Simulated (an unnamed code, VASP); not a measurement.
# One calculation of RbCl, two programs

```
CELL_PARAMETERS angstrom
0.00000 3.27400 3.27400
3.27400 0.00000 3.27400
3.27400 3.27400 0.00000
ATOMIC_POSITIONS crystal
Rb 0.00000 0.00000 0.00000
Cl 0.50000 0.50000 0.50000
```

Alike in both runs: task relaxation of cell and atoms; functional LDA; k mesh 6 × 6 × 6; occupations gaussian, width 0.02 eV; no spin polarisation.

|  | VASP | unnamed code |
| --- | --- | --- |
| version | VASP 6.6.1 | unnamed code |
| potentials or method | VASP PAW LDA potentials, release 64 (Rb_sv, Cl) | scalar-relativistic, plane waves, PAW |
| plane-wave cutoff (eV) | 500 | 420 |
| valence electrons in the cell | 16 | 16 |

VASP gave:

```
gap on the k mesh at the Fermi level, each at its own relaxed structure (eV)  : 4.85
relaxed volume (Å³/atom)                                                      : 32.50
relaxed length of the cell vector where the two differ most in proportion (Å) : 4.513
```

**Question.** Which values does the unnamed code return?

**Answer.** gap on the k mesh at the Fermi level, each at its own relaxed structure (eV): 4.85; relaxed volume (Å³/atom): 32.42; relaxed length of the cell vector where the two differ most in proportion (Å): 4.509.

LDA's correlation is that of Perdew and Zunger in VASP and of Perdew and Wang (1992) in the unnamed code.

How long it took:

|  | VASP | unnamed code |
| --- | --- | --- |
| wall time | not given | 9.7 s |
| run on | 1 core | 1 thread |
| processor | Intel Xeon 8259CL | AMD EPYC 7R43 (Zen 3) |
| launch command | `mpirun -np 1 vasp_std > vasp.out` | `dft run input.yaml --threads 1 --pin off --max-ram 2048MiB --backend cpu --events-out ev --progress --plain --runs-dir out` |

Each run was timed once on a host shared with other jobs, which can slow it. The unnamed code's time covers its whole relaxation, of 5 steps. The unnamed code was a development build.
